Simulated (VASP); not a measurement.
# BAs in VASP: single point with PBE

Aim: the single point of BAs with PBE.

Program: VASP 6.6.1. These are calculated values, not measurements. Logs are shortened: lines on timing, memory, paths and dates and some standing lists are left out, and cuts for length are marked.

## 1. The cell of the first run

The cell holds a wire or tube with vacuum around it, 4 atoms: a = 11.000 Å, b = 9.300 Å, c = 3.953 Å, α = 90.00°, β = 90.00°, γ = 90.00°.

## 2. Single point, PBE, collinear spin

INCAR

```
SYSTEM = BAs
ALGO     = Normal         ! electronic algorithm
EDIFF    = 1E-6           ! SCF threshold, eV
ENCUT    = 420            ! plane-wave cutoff, eV
GGA      = PE             ! functional
GGA_COMPAT= .False.      
ISIF     = 2              ! what is computed and relaxed
ISMEAR   = 0              ! smearing method
ISPIN    = 2              ! spin polarisation
LASPH    = .True.         ! aspherical terms in the spheres
LCHARG   = .False.        ! write CHGCAR
LORBIT   = 11             ! projections on sites
LREAL    = .False.        ! projectors in reciprocal space
LWAVE    = .False.        ! write WAVECAR
MAGMOM   = 0.5 0.5 0.5 0.5 ! initial moments
NBANDS   = 30             ! bands
NELM     = 200            ! most SCF steps
PREC     = Accurate       ! precision mode
SIGMA    = 0.05           ! smearing width, eV
```

KPOINTS

```
k-points
0
Gamma
  1 1 17
  0 0 0
```

POSCAR

```
BAs
1.0
   11.0000000000      0.0000000000      0.0000000000
    0.0000000000      9.3000000000      0.0000000000
    0.0000000000      0.0000000000      3.9532419197
B As
2 2
Direct
    0.4177360082      0.5000000000      0.0000000000
    0.5822639918      0.5000000000      0.5000000000
    0.3973843637      0.5000000000      0.5000000000
    0.6026156363      0.5000000000      0.0000000000
```

Potentials or basis: VASP PAW PBE potentials, release 64 (B, As_d).

Launch:

```
$ cat potpaw_PBE.64/B/POTCAR potpaw_PBE.64/As_d/POTCAR > POTCAR
$ mpirun -np 1 vasp_std > vasp.out
```

OUTCAR:

```text
SYSTEM = BAs
   EDIFF = 1E-6
   ENCUT = 420
   GGA = PE
   ISIF = 2
   ISMEAR = 0
   ISPIN = 2
   LASPH = .True.
   LORBIT = 11
   LREAL = .False.
   NELM = 200
   PREC = Accurate

 ion  position               nearest neighbor table
   1  0.418  0.500  0.000-   3 1.99   3 1.99   4 2.03
   2  0.582  0.500  0.500-   4 1.99   4 1.99   3 2.03
   3  0.397  0.500  0.500-   1 1.99   1 1.99   2 2.03
   4  0.603  0.500  0.000-   2 1.99   2 1.99   1 2.03

  LATTYP: Found a simple orthorhombic cell.
 ALAT       =     3.9532419197
 B/A-ratio  =     2.3524995912
 C/A-ratio  =     2.7825263982

  Lattice vectors:

 A1 = (   0.0000000000,   0.0000000000,  -3.9532419197)
 A2 = (   0.0000000000,   9.3000000000,   0.0000000000)
 A3 = (  11.0000000000,   0.0000000000,   0.0000000000)

Analysis of symmetry for initial positions (statically):
=====================================================================
 Subroutine PRICEL returns:
 Original cell was already a primitive cell.

 Routine SETGRP: Setting up the symmetry group for a
 simple orthorhombic supercell.

 Subroutine GETGRP returns: Found  8 space group operations
 (whereof  4 operations were pure point group operations)
 out of a pool of  8 trial point group operations.

The static configuration has the point symmetry C_2v.
 The point group associated with its full space group is D_2h.

Analysis of symmetry for dynamics (positions and initial velocities):
=====================================================================
 Subroutine PRICEL returns:
 Original cell was already a primitive cell.

 Routine SETGRP: Setting up the symmetry group for a
 simple orthorhombic supercell.

 Subroutine GETGRP returns: Found  8 space group operations
 (whereof  4 operations were pure point group operations)
 out of a pool of  8 trial point group operations.

The dynamic configuration has the point symmetry C_2v.
 The point group associated with its full space group is D_2h.

Analysis of structural, dynamic, and magnetic symmetry:
=====================================================================
 Subroutine PRICEL returns:
 Original cell was already a primitive cell.

 Routine SETGRP: Setting up the symmetry group for a
 simple orthorhombic supercell.

 Subroutine GETGRP returns: Found  8 space group operations
 (whereof  4 operations were pure point group operations)
 out of a pool of  8 trial point group operations.

The overall configuration has the point symmetry C_2v.
 The point group associated with its full space group is D_2h.

 Subroutine INISYM returns: Found  8 space group operations
 (whereof  4 operations are pure point group operations),
 and found     1 'primitive' translations

----------------------------------------------------------------------------------------

                                     Primitive cell

  volume of cell :     404.4166

  direct lattice vectors                    reciprocal lattice vectors
    11.000000000  0.000000000  0.000000000     0.090909091  0.000000000  0.000000000
     0.000000000  9.300000000  0.000000000     0.000000000  0.107526882  0.000000000
     0.000000000  0.000000000  3.953241920     0.000000000  0.000000000  0.252956945

  length of vectors
    11.000000000  9.300000000  3.953241920     0.090909091  0.107526882  0.252956945

  position of ions in fractional coordinates (direct lattice)
     0.417736008  0.500000000  0.000000000
     0.582263992  0.500000000  0.500000000
     0.397384364  0.500000000  0.500000000
     0.602615636  0.500000000  0.000000000

  ion indices of the primitive-cell ions
   primitive index   ion index
                 1           1
                 2           2
                 3           3
                 4           4

----------------------------------------------------------------------------------------

 KPOINTS: k-points

Automatic generation of k-mesh.
 Grid dimensions read from file:
 generate k-points for:    1    1   17

 Generating k-lattice:

  Cartesian coordinates                     Fractional coordinates (reciprocal lattice)
     0.090909091  0.000000000  0.000000000     1.000000000  0.000000000  0.000000000
     0.000000000  0.107526882  0.000000000     0.000000000  1.000000000  0.000000000
     0.000000000  0.000000000  0.014879820     0.000000000  0.000000000  0.058823529

  Length of vectors
     0.090909091  0.107526882  0.014879820

  Shift w.r.t. Gamma in fractional coordinates (k-lattice)
     0.000000000  0.000000000  0.000000000

 Subroutine IBZKPT returns following result:
 ===========================================

 Found      9 irreducible k-points:

 Following reciprocal coordinates:
            Coordinates               Weight
  0.000000  0.000000  0.000000      1.000000
  0.000000  0.000000  0.058824      2.000000
  0.000000  0.000000  0.117647      2.000000
  0.000000  0.000000  0.176471      2.000000
  0.000000  0.000000  0.235294      2.000000
  0.000000  0.000000  0.294118      2.000000
  0.000000  0.000000  0.352941      2.000000
  0.000000  0.000000  0.411765      2.000000
  0.000000  0.000000  0.470588      2.000000
   k-points           NKPTS =      9   k-points in BZ     NKDIM =      9   number of bands    NBANDS=     30
   number of dos      NEDOS =    301   number of ions     NIONS =      4
   total plane-waves  NPLWV = 143360
   dimension x,y,z NGX =    80 NGY =   64 NGZ =   28
   dimension x,y,z NGXF=   160 NGYF=  128 NGZF=   56
   ions per type =               2   2
   NGX,Y,Z   is equivalent  to a cutoff of  12.09, 11.44, 11.77 a.u.
   NGXF,Y,Z  is equivalent  to a cutoff of  24.18, 22.88, 23.55 a.u.
 SYSTEM =  BAs
   PREC   = accura    normal or accurate (medium, high low for compatibility)
   ISTART =      0    job   : 0-new  1-cont  2-samecut
   ICHARG =      2    charge: 1-file 2-atom 10-const
   ISPIN  =      2    spin polarized calculation?
   LNONCOLLINEAR =      F non collinear calculations
   LSORBIT =      F    spin-orbit coupling
   LASPH  =      T    aspherical Exc in radial PAW
   ENCUT  =  420.0 eV  30.87 Ry    5.56 a.u.  18.38 15.54  6.61*2*pi/ulx,y,z
   NELM   =    200;   NELMIN=  2; NELMDL= -5     # of ELM steps
   EDIFF  = 0.1E-05   stopping-criterion for ELM
   LREAL  =      F    real-space projection
   EDIFFG = 0.1E-04   stopping-criterion for IOM
   NSW    =      0    number of steps for IOM
   IBRION =     -1    ionic relax: 0-MD 1-quasi-New 2-CG
   NFREE  =      0    steps in history (QN), initial steepest desc. (CG)
   ISIF   =      2    stress and relaxation
   ISYM   =      2    0-nonsym 1-usesym 2-fastsym
   POTIM  = 0.5000    time-step for ionic-motion
   TEBEG  =    0.0;   TEEND  =   0.0 temperature during run
   PSTRESS=    0.0 pullay stress
   NELECT =      36.0000    total number of electrons
   NUPDOWN=      -1.0000    fix difference up-down
   EMIN   =  10.00;   EMAX   =-10.00  energy-range for DOS
   EFERMI =   0.00;   METHOD = LEGACY
   ISMEAR =     0;   SIGMA  =   0.05  broadening in eV -4-tet -1-fermi 0-gaus
   EFERMI_NEDOS =   21; number of points for ismear=-14 and -15
   IALGO  =     38    algorithm
   IMIX   =      4    mixing-type and parameters
     AMIX     =   0.40;   BMIX     =  1.00
     AMIX_MAG =   1.60;   BMIX_MAG =  1.00
  volume/ion in A,a.u.               =     101.10       682.28
  Fermi-wavevector in a.u.,A,eV,Ry     =   0.730970  1.381332  7.269818  0.534317
  Thomas-Fermi vector in A             =   1.823071
   LORBIT       =     11    0 simple, 1 ext, 2 COOP (PROOUT), +10 PAW based schemes
   GGA     = PE    functional components
   LHFCALC =     F    Hartree Fock is set to
   AEXX    =    0.0000 exact exchange contribution
   IVDW    =     0    specifies the selected vdW correction
   LEPSILON=     F    determine dielectric tensor
   LRPA    =     F    only Hartree local field effects (RPA)
 spin polarized calculation
 Gauss-broadening in eV      SIGMA  =   0.05
  energy-cutoff  :      420.00
  volume of cell :      404.42
 maximum number of plane-waves:      7935
 NGX is ok and might be reduce to    80

 number of electron      35.9999975 magnetization      -0.0000228

 number of electron      35.9999975 magnetization       0.0000001

 Free energy of the ion-electron system (eV)
  ---------------------------------------------------
  ext. energy  EPLUGINS =         0.00000000
  ---------------------------------------------------
  free energy    TOTEN  =       -17.80493019 eV

  energy without entropy =      -17.80493019  energy(sigma->0) =      -17.80493019

 E-fermi :  -3.4055     XC(G=0):  -2.7302

 val. band max:       -3.6657548180   @ k =   0.0000   0.0000   0.2941
 cond. band min:      -2.8805002156   @ k =   0.0000   0.0000   0.0000
 fundamental gap:      0.7852546024
 Fermi energy:        -3.4055337860

 spin component 1

 k-point     1 :       0.0000    0.0000    0.0000
  band No.  band energies     occupation
      1     -38.9867      1.00000
      2     -38.9709      1.00000
      3     -38.9538      1.00000
      4     -38.9222      1.00000
      5     -38.9191      1.00000
      6     -38.9173      1.00000
[... 286 lines left out ...]
     29       3.8721      0.00000
     30       4.0977      0.00000
 Fermi energy:        -3.4055337860

 spin component 2

 k-point     1 :       0.0000    0.0000    0.0000
  band No.  band energies     occupation
      1     -38.9867      1.00000
      2     -38.9709      1.00000
      3     -38.9538      1.00000
      4     -38.9222      1.00000
      5     -38.9191      1.00000
      6     -38.9173      1.00000
[... 286 lines left out ...]
     29       3.8726      0.00000
     30       4.0963      0.00000

------------------------ aborting loop because EDIFF is reached ----------------------------------------

  FORCE on cell =-STRESS in cart. coord.  units (eV):
  Direction    XX          YY          ZZ          XY          YZ          ZX
  --------------------------------------------------------------------------------------
  -------------------------------------------------------------------------------------
  Total       -0.1106312     -0.0253067     -0.1525445      0.0000000      0.0000000      0.0000000
  in kB       -0.4382874     -0.1002575     -0.6043354      0.0000000      0.0000000      0.0000000
  external PRESSURE =      -0.3809601 kB  Pullay stress =       0.0000000 kB

 VOLUME and BASIS-vectors are now :
 -----------------------------------------------------------------------------
  energy-cutoff  :      420.00
  volume of cell :      404.42
      direct lattice vectors                 reciprocal lattice vectors
    11.000000000  0.000000000  0.000000000     0.090909091  0.000000000  0.000000000
     0.000000000  9.300000000  0.000000000     0.000000000  0.107526882  0.000000000
     0.000000000  0.000000000  3.953241920     0.000000000  0.000000000  0.252956945

 POSITION                                       TOTAL-FORCE (eV/Angst)
 -----------------------------------------------------------------------------------
      4.59510      4.65000      0.00000         0.009526      0.000000      0.000000
      6.40490      4.65000      1.97662        -0.009526      0.000000      0.000000
      4.37123      4.65000      1.97662         0.012493      0.000000      0.000000
      6.62877      4.65000      0.00000        -0.012493      0.000000      0.000000
 -----------------------------------------------------------------------------------
    total drift:                                0.000000      0.000000      0.000000

  FREE ENERGIE OF THE ION-ELECTRON SYSTEM (eV)
  ---------------------------------------------------
  free  energy   TOTEN  =       -17.8049301901 eV

  energy  without entropy=      -17.8049301901  energy(sigma->0) =      -17.80493019

 total charge

# of ion       s       p       d       tot
------------------------------------------
    1        0.713   0.995   0.000   1.708
    2        0.713   0.995   0.000   1.708
    3        1.432   2.231  10.109  13.773
    4        1.432   2.231  10.109  13.773
--------------------------------------------------
tot          4.291   6.452  20.218  30.962

 magnetization (x)

# of ion       s       p       d       tot
------------------------------------------
    1       -0.000  -0.000   0.000  -0.000
    2       -0.000  -0.000   0.000  -0.000
    3        0.000   0.000  -0.000   0.000
    4        0.000   0.000  -0.000   0.000
--------------------------------------------------
tot          0.000   0.000  -0.000   0.000
```

It took 3.2 min on 1 thread of Intel Xeon Platinum 8488C (Sapphire Rapids), shared host; peak memory 0.52 GiB.

Results:

| Item | Value |
| --- | --- |
| Free energy | -17.8049 eV |
| Largest force | 0.012 eV/Å |
| Band gap on the k mesh | 0.79 eV (least direct gap 0.90 eV) |
| Net moment | 0.00 μB per cell |
| Valence electrons inside the program's atomic spheres | B 1.71; As 13.77 |

Forces in eV/Å, atoms in the order of the input:
```
B    0.010  0.000  0.000
B   -0.010  0.000  0.000
As   0.012  0.000  0.000
As  -0.012  0.000  0.000
```

Caveat: semilocal functionals underestimate gaps, and a narrow one can read as zero.
